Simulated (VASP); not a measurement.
# Li3ReBi (R-3c) in VASP: a series of runs

Li3ReBi is run at these levels: PBE; tasks: relaxation of cell and atoms, single point.

Program: VASP 6.6.1. These are calculated values, not measurements. Logs are shortened: lines on timing, memory, paths and dates and some standing lists are left out, and cuts for length are marked.

**1. The cell of the first run**

It takes space group R-3c (No. 167, trigonal). The conventional cell has a = 8.237 Å, b = 8.237 Å, c = 10.445 Å, α = 90.00°, β = 90.00°, γ = 120.00°. Within 3.6 Å of Li (site symmetry 2) lie 3 Re at 2.70 to 3.27 Å and 2 Bi at 2.90 Å and 8 Li at 3.22 to 3.48 Å. Re (site symmetry 32) has 2 Bi at 2.61 Å and 9 Li at 2.70 to 3.27 Å within 3.4 Å. Within 3.4 Å of Bi (site symmetry -3) lie 2 Re at 2.61 Å and 6 Li at 2.90 Å.

**2. Relaxation of cell and atoms, PBE**

Input file INCAR:

```
PREC = Accurate
ENCUT = 600
EDIFF = 1E-6
ISMEAR = 0
SIGMA = 0.1
LREAL = F
LASPH = T
NELM = 60
ALGO = Fast
ISIF = 3
LWAVE = F
LCHARG = F
GGA = PE
IBRION = 2
NSW = 100
EDIFFG = -0.01
```

Input file KPOINTS:

```
Automatic mesh
0
Gamma
  6 6 6
```

Input file POSCAR:

```
Li3ReBi
1.0
    4.1184441149      2.3777848184      3.4818293760
   -4.1184441149      2.3777848184      3.4818293760
    0.0000000000     -4.7555696367      3.4818293760
Li Re Bi
6 2 2
Direct
    0.0783938442      0.4216061558      0.7500000000
    0.4216061558      0.7500000000      0.0783938442
    0.9216061558      0.5783938442      0.2500000000
    0.2500000000      0.9216061558      0.5783938442
    0.5783938442      0.2500000000      0.9216061558
    0.7500000000      0.0783938442      0.4216061558
    0.7500000000      0.7500000000      0.7500000000
    0.2500000000      0.2500000000      0.2500000000
    0.5000000000      0.5000000000      0.5000000000
    0.0000000000      0.0000000000      0.0000000000
```

Potentials or basis: VASP PAW PBE potentials, release 64 (Li_sv, Re, Bi_d).

Launch:

```bash
$ cat potpaw_PBE.64/Li_sv/POTCAR potpaw_PBE.64/Re/POTCAR potpaw_PBE.64/Bi_d/POTCAR > POTCAR
$ mpirun -np 1 vasp_std > vasp.out
```

OUTCAR:

```text
PREC = Accurate
   ENCUT = 600
   EDIFF = 1E-6
   ISMEAR = 0
   LREAL = F
   LASPH = T
   NELM = 60
   ISIF = 3
   GGA = PE
   IBRION = 2
   NSW = 100
   EDIFFG = -0.01

 ion  position               nearest neighbor table
   1  0.078  0.422  0.750-   7 2.70   9 2.90  10 2.90
   2  0.422  0.750  0.078-   7 2.70   9 2.90  10 2.90
   3  0.922  0.578  0.250-   8 2.70   9 2.90  10 2.90
   4  0.250  0.922  0.578-   8 2.70  10 2.90   9 2.90
   5  0.578  0.250  0.922-   8 2.70   9 2.90  10 2.90
   6  0.750  0.078  0.422-   7 2.70  10 2.90   9 2.90
   7  0.750  0.750  0.750-   9 2.61  10 2.61   2 2.70   6 2.70   1 2.70
   8  0.250  0.250  0.250-   9 2.61  10 2.61   4 2.70   5 2.70   3 2.70
   9  0.500  0.500  0.500-   7 2.61   8 2.61   2 2.90   5 2.90   3 2.90   1 2.90   4 2.90   6 2.90

  10  0.000  0.000  0.000-   7 2.61   8 2.61   4 2.90   6 2.90   1 2.90   3 2.90   5 2.90   2 2.90

  LATTYP: Found a trigonal (rhomboedric) cell.
 ALAT       =     5.8939442120
 COS(alpha) =     0.0234728811

  Lattice vectors:

 A1 = (   4.1184441149,   2.3777848184,   3.4818293760)
 A2 = (  -4.1184441149,   2.3777848184,   3.4818293760)
 A3 = (   0.0000000000,  -4.7555696367,   3.4818293760)

Analysis of symmetry for initial positions (statically):
=====================================================================
 Subroutine PRICEL returns:
 Original cell was already a primitive cell.

 Routine SETGRP: Setting up the symmetry group for a
 trigonal (rhombohedral) supercell.

 Subroutine GETGRP returns: Found 12 space group operations
 (whereof  6 operations were pure point group operations)
 out of a pool of 12 trial point group operations.

The static configuration has the point symmetry S_6 .
 The point group associated with its full space group is D_3d.

Analysis of symmetry for dynamics (positions and initial velocities):
=====================================================================
 Subroutine PRICEL returns:
 Original cell was already a primitive cell.

 Routine SETGRP: Setting up the symmetry group for a
 trigonal (rhombohedral) supercell.

 Subroutine GETGRP returns: Found 12 space group operations
 (whereof  6 operations were pure point group operations)
 out of a pool of 12 trial point group operations.

The dynamic configuration has the point symmetry S_6 .
 The point group associated with its full space group is D_3d.

 Subroutine INISYM returns: Found 12 space group operations
 (whereof  6 operations are pure point group operations),
 and found     1 'primitive' translations

----------------------------------------------------------------------------------------

                                     Primitive cell

  volume of cell :     204.5806

  direct lattice vectors                    reciprocal lattice vectors
     4.118444115  2.377784818  3.481829376     0.121405071  0.070093250  0.095735114
    -4.118444115  2.377784818  3.481829376    -0.121405071  0.070093250  0.095735114
     0.000000000 -4.755569637  3.481829376     0.000000000 -0.140186501  0.095735114

  length of vectors
     5.893944212  5.893944212  5.893944212     0.169757083  0.169757083  0.169757083

  position of ions in fractional coordinates (direct lattice)
     0.078393844  0.421606156  0.750000000
     0.421606156  0.750000000  0.078393844
     0.921606156  0.578393844  0.250000000
     0.250000000  0.921606156  0.578393844
     0.578393844  0.250000000  0.921606156
     0.750000000  0.078393844  0.421606156
     0.750000000  0.750000000  0.750000000
     0.250000000  0.250000000  0.250000000
     0.500000000  0.500000000  0.500000000
     0.000000000  0.000000000  0.000000000

  ion indices of the primitive-cell ions
   primitive index   ion index
                 1           1
                 2           2
                 3           3
                 4           4
                 5           5
                 6           6
                 7           7
                 8           8
                 9           9
                10          10

----------------------------------------------------------------------------------------

 KPOINTS: Automatic mesh

Automatic generation of k-mesh.
 Grid dimensions read from file:
 generate k-points for:    6    6    6

 Generating k-lattice:

  Cartesian coordinates                     Fractional coordinates (reciprocal lattice)
     0.020234178  0.011682208  0.015955852     0.166666667  0.000000000  0.000000000
    -0.020234178  0.011682208  0.015955852     0.000000000  0.166666667  0.000000000
     0.000000000 -0.023364417  0.015955852    -0.000000000 -0.000000000  0.166666667

  Length of vectors
     0.028292847  0.028292847  0.028292847

  Shift w.r.t. Gamma in fractional coordinates (k-lattice)
     0.000000000  0.000000000  0.000000000

 Subroutine IBZKPT returns following result:
 ===========================================

 Found     32 irreducible k-points:

 Following reciprocal coordinates:
            Coordinates               Weight
  0.000000  0.000000  0.000000      1.000000
  0.166667  0.000000  0.000000      6.000000
  0.333333  0.000000  0.000000      6.000000
  0.500000  0.000000  0.000000      3.000000
  0.166667  0.166667  0.000000      6.000000
  0.333333  0.166667  0.000000     12.000000
[... 16 lines left out ...]
  0.500000  0.500000  0.166667      6.000000
 -0.333333  0.500000  0.166667     12.000000
 [... further k-points ...]
   k-points           NKPTS =     32   k-points in BZ     NKDIM =     32   number of bands    NBANDS=     37
   number of dos      NEDOS =    301   number of ions     NIONS =     10
   total plane-waves  NPLWV = 110592
   dimension x,y,z NGX =    48 NGY =   48 NGZ =   48
   dimension x,y,z NGXF=    96 NGYF=   96 NGZF=   96
   ions per type =               6   2   2
   NGX,Y,Z   is equivalent  to a cutoff of  13.54, 13.54, 13.54 a.u.
   NGXF,Y,Z  is equivalent  to a cutoff of  27.08, 27.08, 27.08 a.u.
 SYSTEM =  unknown system
   PREC   = accura    normal or accurate (medium, high low for compatibility)
   ISTART =      0    job   : 0-new  1-cont  2-samecut
   ICHARG =      2    charge: 1-file 2-atom 10-const
   ISPIN  =      1    spin polarized calculation?
   LNONCOLLINEAR =      F non collinear calculations
   LSORBIT =      F    spin-orbit coupling
   LASPH  =      T    aspherical Exc in radial PAW
   ENCUT  =  600.0 eV  44.10 Ry    6.64 a.u.  11.77 11.77 11.77*2*pi/ulx,y,z
   NELM   =     60;   NELMIN=  2; NELMDL= -5     # of ELM steps
   EDIFF  = 0.1E-05   stopping-criterion for ELM
   LREAL  =      F    real-space projection
   EDIFFG = -.1E-01   stopping-criterion for IOM
   NSW    =    100    number of steps for IOM
   IBRION =      2    ionic relax: 0-MD 1-quasi-New 2-CG
   NFREE  =      1    steps in history (QN), initial steepest desc. (CG)
   ISIF   =      3    stress and relaxation
   ISYM   =      2    0-nonsym 1-usesym 2-fastsym
   POTIM  = 0.5000    time-step for ionic-motion
   TEBEG  =    0.0;   TEEND  =   0.0 temperature during run
   PSTRESS=    0.0 pullay stress
   NELECT =      62.0000    total number of electrons
   NUPDOWN=      -1.0000    fix difference up-down
   EMIN   =  10.00;   EMAX   =-10.00  energy-range for DOS
   EFERMI =   0.00;   METHOD = LEGACY
   ISMEAR =     0;   SIGMA  =   0.10  broadening in eV -4-tet -1-fermi 0-gaus
   EFERMI_NEDOS =   21; number of points for ismear=-14 and -15
   IALGO  =     68    algorithm
   IMIX   =      4    mixing-type and parameters
     AMIX     =   0.40;   BMIX     =  1.00
     AMIX_MAG =   1.60;   BMIX_MAG =  1.00
  volume/ion in A,a.u.               =      20.46       138.06
  Fermi-wavevector in a.u.,A,eV,Ry     =   1.099640  2.078018 16.452279  1.209208
  Thomas-Fermi vector in A             =   2.236038
   LORBIT       =      0    0 simple, 1 ext, 2 COOP (PROOUT), +10 PAW based schemes
   GGA     = PE    functional components
   LHFCALC =     F    Hartree Fock is set to
   AEXX    =    0.0000 exact exchange contribution
   IVDW    =     0    specifies the selected vdW correction
   LEPSILON=     F    determine dielectric tensor
   LRPA    =     F    only Hartree local field effects (RPA)
 conjugate gradient relaxation of ions
 non-spin polarized calculation
 RMM-DIIS sequential band-by-band and
 Gauss-broadening in eV      SIGMA  =   0.10
  energy-cutoff  :      600.00
  volume of cell :      204.58
 maximum number of plane-waves:      6872
   NGX = 23   NGY = 23   NGZ = 23

--------------------------------------- Ionic step        1  -------------------------------------------

 number of electron      61.9999993 magnetization

 Free energy of the ion-electron system (eV)
  ---------------------------------------------------
  ext. energy  EPLUGINS =         0.00000000
  ---------------------------------------------------
  free energy    TOTEN  =       -38.82670389 eV

  energy without entropy =      -38.76146297  energy(sigma->0) =      -38.79408343

------------------------ aborting loop EDIFF was not reached (unconverged)  ----------------------------

  FORCE on cell =-STRESS in cart. coord.  units (eV):
  Direction    XX          YY          ZZ          XY          YZ          ZX
  --------------------------------------------------------------------------------------
  -------------------------------------------------------------------------------------
  Total        0.1630741      0.1630741     -0.1768156      0.0000000     -0.0000000      0.0000000
  in kB        1.2771181      1.2771181     -1.3847348      0.0000000     -0.0000000      0.0000000
  external PRESSURE =       0.3898338 kB  Pullay stress =       0.0000000 kB
[... 31 lines left out ...]
--------------------------------------- Ionic step        2  -------------------------------------------

 number of electron      61.9999992 magnetization

------------------------ aborting loop EDIFF was not reached (unconverged)  ----------------------------

  FORCE on cell =-STRESS in cart. coord.  units (eV):
  Direction    XX          YY          ZZ          XY          YZ          ZX
  --------------------------------------------------------------------------------------
  -------------------------------------------------------------------------------------
  Total        0.1237524      0.1237524      0.1599991      0.0000000      0.0000000     -0.0000000
  in kB        0.9684726      0.9684726      1.2521354      0.0000000      0.0000000     -0.0000000
  external PRESSURE =       1.0630268 kB  Pullay stress =       0.0000000 kB
[... 31 lines left out ...]
--------------------------------------- Ionic step        3  -------------------------------------------

 number of electron      61.9999992 magnetization

------------------------ aborting loop because EDIFF is reached ----------------------------------------

  FORCE on cell =-STRESS in cart. coord.  units (eV):
  Direction    XX          YY          ZZ          XY          YZ          ZX
  --------------------------------------------------------------------------------------
  -------------------------------------------------------------------------------------
  Total        0.1511144      0.1511144      0.1722909      0.0000000      0.0000000      0.0000000
  in kB        1.1825870      1.1825870      1.3483088      0.0000000      0.0000000      0.0000000
  external PRESSURE =       1.2378276 kB  Pullay stress =       0.0000000 kB
[... 31 lines left out ...]
--------------------------------------- Ionic step        4  -------------------------------------------

 number of electron      61.9999991 magnetization

 Free energy of the ion-electron system (eV)
  ---------------------------------------------------
  ext. energy  EPLUGINS =         0.00000000
  ---------------------------------------------------
  free energy    TOTEN  =       -38.82763460 eV

  energy without entropy =      -38.76225644  energy(sigma->0) =      -38.79494552

 E-fermi :   3.5005     XC(G=0):  -9.0740

 val. band max:        3.4966539514   @ k =   0.1667   0.1667   0.0000
 cond. band min:       3.5051388961   @ k =  -0.1667   0.3333   0.1667
 fundamental gap:      0.0084849446
 Fermi energy:         3.5005267334

 k-point     1 :       0.0000    0.0000    0.0000
  band No.  band energies     occupation
      1     -42.5891      2.00000
      2     -42.5837      2.00000
      3     -42.5837      2.00000
      4     -42.5833      2.00000
      5     -42.5833      2.00000
      6     -42.5800      2.00000
[... 949 lines left out ...]
     36       5.7972      0.00000
     37       6.1411      0.00000

 [... further k-points ...]

------------------------ aborting loop because EDIFF is reached ----------------------------------------

  FORCE on cell =-STRESS in cart. coord.  units (eV):
  Direction    XX          YY          ZZ          XY          YZ          ZX
  --------------------------------------------------------------------------------------
  -------------------------------------------------------------------------------------
  Total        0.0302337      0.0302337      0.0865543      0.0000000      0.0000000      0.0000000
  in kB        0.2362039      0.2362039      0.6762140      0.0000000      0.0000000      0.0000000
  external PRESSURE =       0.3828740 kB  Pullay stress =       0.0000000 kB
[... 25 lines left out ...]
  FREE ENERGIE OF THE ION-ELECTRON SYSTEM (eV)
  ---------------------------------------------------
  free  energy   TOTEN  =       -38.8276346010 eV

  energy  without entropy=      -38.7622564356  energy(sigma->0) =      -38.79494552

 reached required accuracy - stopping structural energy minimisation
```

Wall time 23 min (1 thread of Intel Xeon 6975P-C (Granite Rapids), shared host); peak memory 0.56 GiB.

What came out:

| Item | Value |
| --- | --- |
| Free energy | -38.8276 eV |
| Relaxed volume | 20.51 Å³/atom |
| Relaxed cell | a = 5.898 Å, b = 5.898 Å, c = 5.898 Å, α = 88.74°, β = 88.74°, γ = 88.74° |
| Space group after relaxing (to 0.1 Å) | R-3c (No. 167) |
| Energy gained by relaxing | 0.1 meV/atom |
| Ionic steps | 4 |
| Pressure after relaxing | 0.0 GPa |
| Largest force after relaxing | 0.005 eV/Å |
| Band gap on the k mesh | zero (bands 31 and 32 overlap by 0.32 eV) |

Forces in eV/Å, atoms in the order of the input:
```
Li  -0.005  0.000  0.000
Li   0.003  0.005  0.000
Li   0.005  0.000  0.000
Li  -0.003  0.005  0.000
Li  -0.003 -0.005  0.000
Li   0.003 -0.005  0.000
Re   0.000  0.000  0.000
Re   0.000  0.000  0.000
Bi   0.000  0.000  0.000
Bi   0.000  0.000  0.000
```

The path:
| step | energy change (eV) | largest force (eV/Å) | pressure (GPa) | volume (Å³) |
| --- | --- | --- | --- | --- |
| 1 | 0.0000 | 0.0043 | 0.04 | 204.58 |
| 2 | -0.0007 | 0.0049 | 0.11 | 204.73 |
| 3 | -0.0008 | 0.0050 | 0.12 | 204.73 |
| 4 | -0.0009 | 0.0054 | 0.04 | 205.08 |

Final structure:
```cif
data_structure
_symmetry_space_group_name_H-M 'P 1'
_symmetry_Int_Tables_number 1
_cell_length_a 5.8985
_cell_length_b 5.8985
_cell_length_c 5.8985
_cell_angle_alpha 88.744
_cell_angle_beta 88.744
_cell_angle_gamma 88.744
_cell_volume 205.08
loop_
_atom_site_label
_atom_site_type_symbol
_atom_site_fract_x
_atom_site_fract_y
_atom_site_fract_z
_atom_site_occupancy
Li1 Li 0.07834 0.42166 0.75000 1
Li2 Li 0.42166 0.75000 0.07834 1
Li3 Li 0.92166 0.57834 0.25000 1
Li4 Li 0.25000 0.92166 0.57834 1
Li5 Li 0.57834 0.25000 0.92166 1
Li6 Li 0.75000 0.07834 0.42166 1
Re1 Re 0.75000 0.75000 0.75000 1
Re2 Re 0.25000 0.25000 0.25000 1
Bi1 Bi 0.50000 0.50000 0.50000 1
Bi2 Bi 0.00000 0.00000 0.00000 1
```

Caveat: the cutoff is under 1.25 times the usual one of these potentials, so pressure, stress and relaxed cells hold a basis-set (Pulay) error; spin-orbit coupling is left out, which moves the levels of the heavy elements.

**3. Single point, PBE**

This run uses another cell than the first one, of 20.59 Å³/atom.

Input file INCAR:

```
SYSTEM = Li3ReBi
PREC = Accurate
ENCUT = 1000
EDIFF = 1E-6
ISMEAR = 0
SIGMA = 0.1
LREAL = .FALSE.
LASPH = .TRUE.
NELM = 300
ALGO = All
ISIF = 2
LWAVE = .FALSE.
LCHARG = .FALSE.
GGA = PE
NBANDS = 42
GGA_COMPAT = .FALSE.
ISEARCH = 1
KPAR = 4
```

Input file KPOINTS:

```
Automatic mesh
0
G
  6 6 6
  0 0 0
```

Input file POSCAR:

```
Li3ReBi
1.0
    4.1320940009      2.3856655837      3.4814387761
   -4.1320940009      2.3856655837      3.4814387761
    0.0000000000     -4.7713311674      3.4814387762
Li Re Bi
6 2 2
Direct
    0.0780037594      0.4219962406      0.7500000000
    0.4219962406      0.7500000000      0.0780037594
    0.9219962406      0.5780037594      0.2500000000
    0.2500000000      0.9219962406      0.5780037594
    0.5780037594      0.2500000000      0.9219962406
    0.7500000000      0.0780037594      0.4219962406
    0.7500000000      0.7500000000      0.7500000000
    0.2500000000      0.2500000000      0.2500000000
    0.5000000000      0.5000000000      0.5000000000
    0.0000000000      0.0000000000      0.0000000000
```

Potentials or basis: VASP PAW PBE potentials, release 64 (Li_sv, Re, Bi_d).

Launch:

```bash
$ cat potpaw_PBE.64/Li_sv/POTCAR potpaw_PBE.64/Re/POTCAR potpaw_PBE.64/Bi_d/POTCAR > POTCAR
$ mpirun -np 4 vasp_std > vasp.out
```

Wall time 17 min (4 MPI ranks of Intel Xeon Platinum 8259CL at 2.50GHz (Skylake/Cascade Lake), shared host); peak memory 1.6 GiB.

The run converged. Its results:

| Property | Result |
| --- | --- |
| Free energy | -38.8243 eV |
| Pressure | 0.0 GPa |
| Band gap on the k mesh | zero (bands 31 and 32 overlap by 0.32 eV) |

Forces on the atoms (eV/Å):
```
Li  -0.003  0.000  0.000
Li   0.001  0.003  0.000
Li   0.003  0.000  0.000
Li  -0.001  0.003  0.000
Li  -0.001 -0.003  0.000
Li   0.001 -0.003  0.000
Re   0.000  0.000  0.000
Re   0.000  0.000  0.000
Bi   0.000  0.000  0.000
Bi   0.000  0.000  0.000
```

Levels at points of the mesh, in eV from the Fermi level:
```tsv
k point	band 27	band 28	band 29	band 30	band 31	band 32	band 33	band 34	band 35	band 36
(0.00, 0.00, 0.00)	-0.97	-0.97	-0.61	-0.61	-0.04	-0.04	0.11	0.11	1.40	1.40
(0.50, 0.00, 0.00)	-0.67	-0.67	-0.31	-0.31	0.15	0.15	0.73	0.73	1.69	1.69
(0.50, 0.50, 0.00)	-0.77	-0.56	-0.41	-0.27	-0.08	0.06	0.30	1.39	1.55	1.59
(0.50, 0.50, 0.50)	-0.42	-0.42	-0.42	-0.42	0.20	0.20	0.20	0.20	3.48	3.48
```

Caveat: spin-orbit coupling is left out, which moves the levels of the heavy elements.
